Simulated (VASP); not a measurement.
# Si2P3 (Pm-3m) in VASP: a series of runs

Runs on Si2P3. Level: PBE. Tasks: single point.

Program: VASP 6.6.1. These are calculated values, not measurements. Logs are shortened: lines on timing, memory, paths and dates and some standing lists are left out, and cuts for length are marked.

## Step 1: The cell of the first run

The structure is cubic, space group Pm-3m (No. 221). Conventional cell: a = 4.491 Å, b = 4.491 Å, c = 4.491 Å, α = 90.00°, β = 90.00°, γ = 90.00°. Si (site symmetry m-3m) has 6 P at 2.25 Å within 3.0 Å. Within 4.2 Å of Si (site symmetry m-3m) lie 12 P at 3.18 Å and 8 Si at 3.89 Å. P (site symmetry 4/mmm) has 2 Si at 2.25 Å within 3.0 Å.

The cell was generated, and may not be a known phase.

## Step 2: Single point, PBE

The input, INCAR:

```
SYSTEM = Si2P3
PREC = Accurate
ENCUT = 520
EDIFF = 1E-7
ISMEAR = 0
SIGMA = 0.1
LREAL = .False.
LASPH = .True.
NELM = 60
ALGO = Normal
ISIF = 2
LWAVE = .False.
LCHARG = .False.
GGA = PE
NBANDS = 20
```

The input, KPOINTS:

```
regular mesh
0
Gamma
  4 4 4
  0 0 0
```

The input, POSCAR:

```
Si2P3
1.0
    4.4914378378      0.0000000000      0.0000000000
    0.0000000000      4.4914378378      0.0000000000
    0.0000000000      0.0000000000      4.4914378378
Si P
2 3
Direct
    0.0000000000      0.0000000000      0.0000000000
    0.5000000000      0.5000000000      0.5000000000
    0.5000000000      0.0000000000      0.0000000000
    0.0000000000      0.5000000000      0.0000000000
    0.0000000000      0.0000000000      0.5000000000
```

Potentials or basis: VASP PAW PBE potentials, release 64 (Si, P).

Launch:

```console
$ cat potpaw_PBE.64/Si/POTCAR potpaw_PBE.64/P/POTCAR > POTCAR
$ mpirun -np 1 vasp_std > vasp.out
```

OUTCAR:

```text
SYSTEM = Si2P3
   PREC = Accurate
   ENCUT = 520
   EDIFF = 1E-7
   ISMEAR = 0
   LREAL = .False.
   LASPH = .True.
   NELM = 60
   ISIF = 2
   GGA = PE

 ion  position               nearest neighbor table
   1  0.000  0.000  0.000-   3 2.25   4 2.25   5 2.25   5 2.25   4 2.25   3 2.25
   2  0.500  0.500  0.500-
   3  0.500  0.000  0.000-   1 2.25   1 2.25
   4  0.000  0.500  0.000-   1 2.25   1 2.25
   5  0.000  0.000  0.500-   1 2.25   1 2.25

  LATTYP: Found a simple cubic cell.
 ALAT       =     4.4914378378

  Lattice vectors:

 A1 = (   4.4914378378,   0.0000000000,   0.0000000000)
 A2 = (   0.0000000000,   4.4914378378,   0.0000000000)
 A3 = (   0.0000000000,   0.0000000000,   4.4914378378)

Analysis of symmetry for initial positions (statically):
=====================================================================
 Subroutine PRICEL returns:
 Original cell was already a primitive cell.

 Routine SETGRP: Setting up the symmetry group for a
 simple cubic supercell.

 Subroutine GETGRP returns: Found 48 space group operations
 (whereof 48 operations were pure point group operations)
 out of a pool of 48 trial point group operations.

The static configuration has the point symmetry O_h .

Analysis of symmetry for dynamics (positions and initial velocities):
=====================================================================
 Subroutine PRICEL returns:
 Original cell was already a primitive cell.

 Routine SETGRP: Setting up the symmetry group for a
 simple cubic supercell.

 Subroutine GETGRP returns: Found 48 space group operations
 (whereof 48 operations were pure point group operations)
 out of a pool of 48 trial point group operations.

The dynamic configuration has the point symmetry O_h .

 Subroutine INISYM returns: Found 48 space group operations
 (whereof 48 operations are pure point group operations),
 and found     1 'primitive' translations

----------------------------------------------------------------------------------------

                                     Primitive cell

  volume of cell :      90.6058

  direct lattice vectors                    reciprocal lattice vectors
     4.491437838  0.000000000  0.000000000     0.222645851  0.000000000  0.000000000
     0.000000000  4.491437838  0.000000000     0.000000000  0.222645851  0.000000000
     0.000000000  0.000000000  4.491437838     0.000000000  0.000000000  0.222645851

  length of vectors
     4.491437838  4.491437838  4.491437838     0.222645851  0.222645851  0.222645851

  position of ions in fractional coordinates (direct lattice)
     0.000000000  0.000000000  0.000000000
     0.500000000  0.500000000  0.500000000
     0.500000000  0.000000000  0.000000000
     0.000000000  0.500000000  0.000000000
     0.000000000  0.000000000  0.500000000

  ion indices of the primitive-cell ions
   primitive index   ion index
                 1           1
                 2           2
                 3           3
                 4           4
                 5           5

----------------------------------------------------------------------------------------

 KPOINTS: regular mesh

Automatic generation of k-mesh.
 Grid dimensions read from file:
 generate k-points for:    4    4    4

 Generating k-lattice:

  Cartesian coordinates                     Fractional coordinates (reciprocal lattice)
     0.055661463  0.000000000  0.000000000     0.250000000  0.000000000  0.000000000
     0.000000000  0.055661463  0.000000000     0.000000000  0.250000000  0.000000000
     0.000000000  0.000000000  0.055661463     0.000000000  0.000000000  0.250000000

  Length of vectors
     0.055661463  0.055661463  0.055661463

  Shift w.r.t. Gamma in fractional coordinates (k-lattice)
     0.000000000  0.000000000  0.000000000

 Subroutine IBZKPT returns following result:
 ===========================================

 Found     10 irreducible k-points:

 Following reciprocal coordinates:
            Coordinates               Weight
  0.000000  0.000000  0.000000      1.000000
  0.250000  0.000000  0.000000      6.000000
  0.500000  0.000000  0.000000      3.000000
  0.250000  0.250000  0.000000     12.000000
  0.500000  0.250000  0.000000     12.000000
  0.500000  0.500000  0.000000      3.000000
  0.250000  0.250000  0.250000      8.000000
  0.500000  0.250000  0.250000     12.000000
  0.500000  0.500000  0.250000      6.000000
  0.500000  0.500000  0.500000      1.000000
   k-points           NKPTS =     10   k-points in BZ     NKDIM =     10   number of bands    NBANDS=     20
   number of dos      NEDOS =    301   number of ions     NIONS =      5
   total plane-waves  NPLWV =  46656
   dimension x,y,z NGX =    36 NGY =   36 NGZ =   36
   dimension x,y,z NGXF=    72 NGYF=   72 NGZF=   72
   ions per type =               2   3
   NGX,Y,Z   is equivalent  to a cutoff of  13.33, 13.33, 13.33 a.u.
   NGXF,Y,Z  is equivalent  to a cutoff of  26.65, 26.65, 26.65 a.u.
 SYSTEM =  Si2P3
   PREC   = accura    normal or accurate (medium, high low for compatibility)
   ISTART =      0    job   : 0-new  1-cont  2-samecut
   ICHARG =      2    charge: 1-file 2-atom 10-const
   ISPIN  =      1    spin polarized calculation?
   LNONCOLLINEAR =      F non collinear calculations
   LSORBIT =      F    spin-orbit coupling
   LASPH  =      T    aspherical Exc in radial PAW
   ENCUT  =  520.0 eV  38.22 Ry    6.18 a.u.   8.35  8.35  8.35*2*pi/ulx,y,z
   NELM   =     60;   NELMIN=  2; NELMDL= -5     # of ELM steps
   EDIFF  = 0.1E-06   stopping-criterion for ELM
   LREAL  =      F    real-space projection
   EDIFFG = 0.1E-05   stopping-criterion for IOM
   NSW    =      0    number of steps for IOM
   IBRION =     -1    ionic relax: 0-MD 1-quasi-New 2-CG
   NFREE  =      0    steps in history (QN), initial steepest desc. (CG)
   ISIF   =      2    stress and relaxation
   ISYM   =      2    0-nonsym 1-usesym 2-fastsym
   POTIM  = 0.5000    time-step for ionic-motion
   TEBEG  =    0.0;   TEEND  =   0.0 temperature during run
   PSTRESS=    0.0 pullay stress
   NELECT =      23.0000    total number of electrons
   NUPDOWN=      -1.0000    fix difference up-down
   EMIN   =  10.00;   EMAX   =-10.00  energy-range for DOS
   EFERMI =   0.00;   METHOD = LEGACY
   ISMEAR =     0;   SIGMA  =   0.10  broadening in eV -4-tet -1-fermi 0-gaus
   EFERMI_NEDOS =   21; number of points for ismear=-14 and -15
   IALGO  =     38    algorithm
   IMIX   =      4    mixing-type and parameters
     AMIX     =   0.40;   BMIX     =  1.00
     AMIX_MAG =   1.60;   BMIX_MAG =  1.00
  volume/ion in A,a.u.               =      18.12       122.29
  Fermi-wavevector in a.u.,A,eV,Ry     =   1.036570  1.958834 14.619158  1.074478
  Thomas-Fermi vector in A             =   2.170967
   LORBIT       =      0    0 simple, 1 ext, 2 COOP (PROOUT), +10 PAW based schemes
   GGA     = PE    functional components
   LHFCALC =     F    Hartree Fock is set to
   AEXX    =    0.0000 exact exchange contribution
   IVDW    =     0    specifies the selected vdW correction
   LEPSILON=     F    determine dielectric tensor
   LRPA    =     F    only Hartree local field effects (RPA)
 non-spin polarized calculation
 Gauss-broadening in eV      SIGMA  =   0.10
  energy-cutoff  :      520.00
  volume of cell :       90.61
 maximum number of plane-waves:      2469
 NGX is ok and might be reduce to    36

 number of electron      22.9999999 magnetization

 Free energy of the ion-electron system (eV)
  ---------------------------------------------------
  ext. energy  EPLUGINS =         0.00000000
  ---------------------------------------------------
  free energy    TOTEN  =       -22.83966535 eV

  energy without entropy =      -22.82899823  energy(sigma->0) =      -22.83433179

 E-fermi :   6.7567     XC(G=0): -10.2332

 val. band max:        6.7203161456   @ k =   0.0000   0.0000   0.0000
 cond. band min:       6.7749613229   @ k =   0.5000   0.0000   0.0000
 fundamental gap:      0.0546451773
 Fermi energy:         6.7567187602

 k-point     1 :       0.0000    0.0000    0.0000
  band No.  band energies     occupation
      1      -7.6921      2.00000
      2      -2.1807      2.00000
      3      -2.1807      2.00000
      4       0.1160      2.00000
      5       0.2340      2.00000
      6       0.2340      2.00000
[... 12 lines left out ...]
     19      11.0831      0.00000
     20      11.0831      0.00000

 k-point     2 :       0.2500    0.0000    0.0000
  band No.  band energies     occupation
      1      -7.3583      2.00000
      2      -3.6140      2.00000
      3      -2.1076      2.00000
      4      -0.1222      2.00000
      5       0.4731      2.00000
      6       0.4731      2.00000
[... 12 lines left out ...]
     19      12.4428      0.00000
     20      12.4428      0.00000

 k-point     3 :       0.5000    0.0000    0.0000
  band No.  band energies     occupation
      1      -6.8223      2.00000
      2      -4.8256      2.00000
      3      -2.0305      2.00000
      4       0.5131      2.00000
      5       0.7878      2.00000
      6       0.7878      2.00000
[... 12 lines left out ...]
     19      10.9347      0.00000
     20      13.5007      0.00000

 k-point     4 :       0.2500    0.2500    0.0000
  band No.  band energies     occupation
      1      -7.0193      2.00000
      2      -3.6134      2.00000
      3      -3.1699      2.00000
      4      -0.6043      2.00000
      5       0.7037      2.00000
      6       1.1706      2.00000
[... 107 lines left out ...]
 k-point     9 :       0.5000    0.5000    0.2500
  band No.  band energies     occupation
      1      -5.3966      2.00000
      2      -4.2287      2.00000
      3      -4.2287      2.00000
      4      -2.0687      2.00000
      5      -0.5404      2.00000
      6       2.3561      2.00000
[... 12 lines left out ...]
     19      11.3537      0.00000
     20      14.9238      0.00000

 k-point    10 :       0.5000    0.5000    0.5000
  band No.  band energies     occupation
      1      -4.1767      2.00000
      2      -4.0784      2.00000
      3      -4.0784      2.00000
      4      -4.0784      2.00000
      5       0.1895      2.00000
      6       1.4665      2.00000
[... 12 lines left out ...]
     19      10.6623      0.00000
     20      14.4551      0.00000

------------------------ aborting loop because EDIFF is reached ----------------------------------------

  FORCE on cell =-STRESS in cart. coord.  units (eV):
  Direction    XX          YY          ZZ          XY          YZ          ZX
  --------------------------------------------------------------------------------------
  -------------------------------------------------------------------------------------
  Total       -0.0801700     -0.0801700     -0.0801700      0.0000000     -0.0000000      0.0000000
  in kB       -1.4176407     -1.4176407     -1.4176407      0.0000000     -0.0000000      0.0000000
  external PRESSURE =      -1.4176407 kB  Pullay stress =       0.0000000 kB

 VOLUME and BASIS-vectors are now :
 -----------------------------------------------------------------------------
  energy-cutoff  :      520.00
  volume of cell :       90.61
      direct lattice vectors                 reciprocal lattice vectors
     4.491437838  0.000000000  0.000000000     0.222645851  0.000000000  0.000000000
     0.000000000  4.491437838  0.000000000     0.000000000  0.222645851  0.000000000
     0.000000000  0.000000000  4.491437838     0.000000000  0.000000000  0.222645851

 POSITION                                       TOTAL-FORCE (eV/Angst)
 -----------------------------------------------------------------------------------
      0.00000      0.00000      0.00000         0.000000      0.000000      0.000000
      2.24572      2.24572      2.24572         0.000000      0.000000      0.000000
      2.24572      0.00000      0.00000         0.000000      0.000000      0.000000
      0.00000      2.24572      0.00000         0.000000      0.000000      0.000000
      0.00000      0.00000      2.24572         0.000000      0.000000      0.000000
 -----------------------------------------------------------------------------------
    total drift:                               -0.000000      0.000000     -0.000000

  FREE ENERGIE OF THE ION-ELECTRON SYSTEM (eV)
  ---------------------------------------------------
  free  energy   TOTEN  =       -22.8396653526 eV

  energy  without entropy=      -22.8289982350  energy(sigma->0) =      -22.83433179
```

It took 21 s on 1 thread of Intel Xeon Platinum 8259CL at 2.50GHz (Skylake/Cascade Lake), shared host; peak memory 0.19 GiB.

Results:

```yaml
Free_energy: -22.8397 eV
Pressure: -0.1 GPa
Band_gap_on_the_k_mesh: zero (an odd number of electrons rules out a gap without spin polarisation)
```

Levels at points of the mesh, in eV from the Fermi level:
```csv
k point,band 8,band 9,band 10,band 11,band 12,band 13,band 14,band 15
"(0.00, 0.00, 0.00)",-0.90,-0.90,-0.90,-0.79,-0.04,-0.04,-0.04,3.42
"(0.50, 0.00, 0.00)",-2.77,-2.77,-1.46,0.02,0.16,0.16,0.18,2.51
"(0.50, 0.50, 0.00)",-2.32,-2.02,-1.96,-1.96,-0.41,0.08,1.98,1.98
"(0.50, 0.50, 0.50)",-5.29,-0.31,-0.31,2.36,2.36,2.36,3.15,3.15
```

Caveat: an odd number of electrons without spin polarisation forces a metal; a magnetic or distorted state may lie lower.

## Step 3: Single point, PBE

This run uses another cell than the first one, of 21.58 Å³/atom.

The input, INCAR:

```
ALGO = Normal
EDIFF = 1E-6
ENCUT = 520
GGA = PE
ISIF = 2
ISMEAR = 0
LASPH = True
LCHARG = False
LREAL = False
LWAVE = False
NBANDS = 20
NELM = 100
PREC = Accurate
SIGMA = 0.1
```

The input, KPOINTS:

```
k-points
0
Gamma
  4 4 4
```

Changes to POSCAR since step 2:

```diff
@@ -2,5 +2,5 @@
 1.0
-    4.4914378378      0.0000000000      0.0000000000
-    0.0000000000      4.4914378378      0.0000000000
-    0.0000000000      0.0000000000      4.4914378378
+    4.7607314800      0.0000000000      0.0000000000
+    0.0000000000      4.7607314800      0.0000000000
+    0.0000000000      0.0000000000      4.7607314800
 Si P
```

Potentials or basis: VASP PAW PBE potentials, release 64 (Si, P).

Launch:

```console
$ cat potpaw_PBE.64/Si/POTCAR potpaw_PBE.64/P/POTCAR > POTCAR
$ mpirun -np 1 vasp_std > vasp.out
```

Wall time 20 s (1 thread of Intel Xeon Platinum 8259CL at 2.50GHz (Skylake/Cascade Lake), shared host); peak memory 0.2 GiB.

Results (log left out):

* Free energy: -22.2384 eV
* Pressure: -9.6 GPa
* Band gap on the k mesh: zero (an odd number of electrons rules out a gap without spin polarisation)

Levels at points of the mesh, in eV from the Fermi level:
```tsv
k point	band 7	band 8	band 9	band 10	band 11	band 12	band 13	band 14	band 15	band 16
(0.00, 0.00, 0.00)	-5.56	-1.98	-0.78	-0.78	-0.78	0.00	0.00	0.00	3.44	3.44
(0.50, 0.00, 0.00)	-5.09	-2.15	-2.15	-1.01	-0.38	0.13	0.13	0.14	2.13	2.13
(0.50, 0.50, 0.00)	-2.00	-2.00	-2.00	-1.44	-1.44	-0.38	0.26	1.67	1.67	1.75
(0.50, 0.50, 0.50)	-4.29	-4.29	-0.32	-0.32	1.85	1.85	1.85	2.58	2.58	2.58
```

Caveat: the cell stands under tension; an odd number of electrons without spin polarisation forces a metal; a magnetic or distorted state may lie lower.

## Step 4: Single point, PBE

The input, INCAR:

```
SYSTEM = Si2P3
ALGO = Normal
EDIFF = 1E-6
ENCUT = 520
GGA = PE
ISIF = 2
ISMEAR = 0
LASPH = .True.
LCHARG = .False.
LREAL = .False.
LWAVE = .False.
NBANDS = 20
NELM = 100
PREC = Accurate
SIGMA = 0.1
```

The input, KPOINTS:

```
k-points
0
Gamma
  8 8 8
  0 0 0
```

Changes to POSCAR since step 3:

```diff
@@ -2,5 +2,5 @@
 1.0
-    4.7607314800      0.0000000000      0.0000000000
-    0.0000000000      4.7607314800      0.0000000000
-    0.0000000000      0.0000000000      4.7607314800
+    4.4914378378      0.0000000000      0.0000000000
+    0.0000000000      4.4914378378      0.0000000000
+    0.0000000000      0.0000000000      4.4914378378
 Si P
```

Launch:

```console
$ cat potpaw_PBE.64/Si/POTCAR potpaw_PBE.64/P/POTCAR > POTCAR
$ mpirun -np 1 vasp_std > vasp.out
```

Run time: 48 s. Hardware: 1 thread of Intel Xeon Platinum 8259CL at 2.50GHz (Skylake/Cascade Lake), shared host; peak memory 0.22 GiB.

It converged, with:

```yaml
Free_energy: -22.6215 eV
Pressure: -0.1 GPa
Band_gap_on_the_k_mesh: zero (an odd number of electrons rules out a gap without spin polarisation)
```

Levels at points of the mesh, in eV from the Fermi level:
| k point | band 9 | band 10 | band 11 | band 12 | band 13 | band 14 | band 15 | band 16 |
| --- | --- | --- | --- | --- | --- | --- | --- | --- |
| (0.00, 0.00, 0.00) | -0.78 | -0.78 | -0.68 | 0.12 | 0.12 | 0.12 | 3.54 | 3.54 |
| (0.50, 0.00, 0.00) | -2.64 | -1.31 | 0.16 | 0.28 | 0.31 | 0.31 | 2.61 | 2.61 |
| (0.50, 0.50, 0.00) | -1.91 | -1.81 | -1.81 | -0.27 | 0.16 | 2.09 | 2.09 | 2.36 |
| (0.50, 0.50, 0.50) | -0.17 | -0.17 | 2.52 | 2.52 | 2.52 | 3.26 | 3.26 | 3.26 |

Caveat: an odd number of electrons without spin polarisation forces a metal; a magnetic or distorted state may lie lower.

## Step 5: The runs side by side

```tsv
cell	k mesh	gap on the mesh (eV)	pressure (GPa)
a = 4.491 Å, 5 atoms	4 × 4 × 4	none	-0.1
a = 4.761 Å, 5 atoms	4 × 4 × 4	none	-9.6
a = 4.491 Å, 5 atoms	8 × 8 × 8	none	-0.1
```

Alike in all rows: task single point; level PBE; potentials or basis VASP PAW PBE potentials, release 64 (Si, P); no spin polarisation; cutoff (eV) 520; smearing gaussian 0.1 eV.

Caveats: an odd number of electrons without spin polarisation forces a metal; a magnetic or distorted state may lie lower; the cell stands under tension (at least some runs).

Absolute energies hang on the potentials; compare differences alone.

The gap in the log of VASP goes by the Fermi energy; the results here count the filled bands.